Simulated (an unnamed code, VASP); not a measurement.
## Mg: VASP beside the unnamed code

INCAR

```
SYSTEM = Mg
  ALGO = Normal
  EDIFF = 1E-7
  EDIFFG = -0.002
  ENCUT = 840
  GGA = CA
  GGA_COMPAT = .FALSE.
  IBRION = 2
  ISIF = 3
  ISMEAR = 0
  LASPH = .TRUE.
  LCHARG = .FALSE.
  LREAL = .FALSE.
  LWAVE = .FALSE.
  NELM = 120
  NELMIN = 4
  NSW = 100
  PREC = Accurate
  SIGMA = 0.1
```

KPOINTS

```
k-points
0
G
  21 21 12
  0 0 0
```

File POSCAR:

```
Mg
1.0
    3.2093000000      0.0000000000      0.0000000000
   -1.6046500000      2.7793353300      0.0000000000
    0.0000000000      0.0000000000      5.2103000000
Mg
2
Direct
    0.3333333300      0.6666666700      0.2500000000
    0.6666666700      0.3333333300      0.7500000000
```

Input for the unnamed code:

```yaml
crystal:
  lattice:
    - [3.2093, 0.0, 0.0]
    - [-1.60465, 2.77933533, 0.0]
    - [0.0, 0.0, 5.2103]
  atoms:
    - { symbol: Mg, position: [0.33333333, 0.66666667, 0.25] }
    - { symbol: Mg, position: [0.66666667, 0.33333333, 0.75] }
basis:
  ecutwfc: 420
kpoints:
  mp_grid: { grid: [21, 21, 12] }
hamiltonian:
  xc: lda
  pseudopotentials: { kind: paw, paw: { folder: soft_1 } }
scf:
  occupations: { method: gaussian, width: 0.1 }
output:
  forces: true
  stress: true
  eigenvalues: true
relax:
  adjacent_minimum: "off"
  f_tol: 0.002
  max_steps: 80
  cell: { stress_tol: 0.02 }
```

Alike in both runs: task relaxation of cell and atoms; functional LDA; k mesh 21 × 21 × 12; occupations gaussian, width 0.1 eV; no spin polarisation.

```csv
,VASP,unnamed code
version,VASP 6.6.1,unnamed code
potentials or method,"VASP PAW LDA potentials, release 64 (Mg_sv)","scalar-relativistic, plane waves, PAW"
plane-wave cutoff (eV),840,420
valence electrons in the cell,20,20
```

```tsv
	VASP	unnamed code	unnamed code less VASP
gap on the k mesh at the Fermi level, each at its own relaxed structure (eV)	none	none	-
relaxed volume (Å³/atom)	21.56	21.61	+0.047
relaxed length of the cell vector where the two differ most in proportion (Å)	5.083	5.087	+0.0041
```

The unnamed code warns that its potentials were made for another functional, while VASP's fit it. LDA's correlation is that of Perdew and Zunger in VASP and of Perdew and Wang (1992) in the unnamed code. A gap of «none» marks a metal or a gap that the smearing closes.

Time and hardware:

|  | VASP | unnamed code |
| --- | --- | --- |
| wall time | not given | 11 s |
| run on | 1 core | 4 threads |
| processor | Intel Xeon Platinum 8488C (Sapphire Rapids) | Arm Neoverse V2 |
| launch command | `mpirun -np 1 vasp_std > vasp.out` | `dft run input.yaml --threads 4 --pin off --max-ram 10240MiB --backend cpu --events-out ev --progress --plain --runs-dir out` |

Each time is that of a single run on a host shared with other jobs, which can slow it. The unnamed code's time covers its whole relaxation, of 5 steps. The unnamed code was a development build. These times show the scale of the cost.
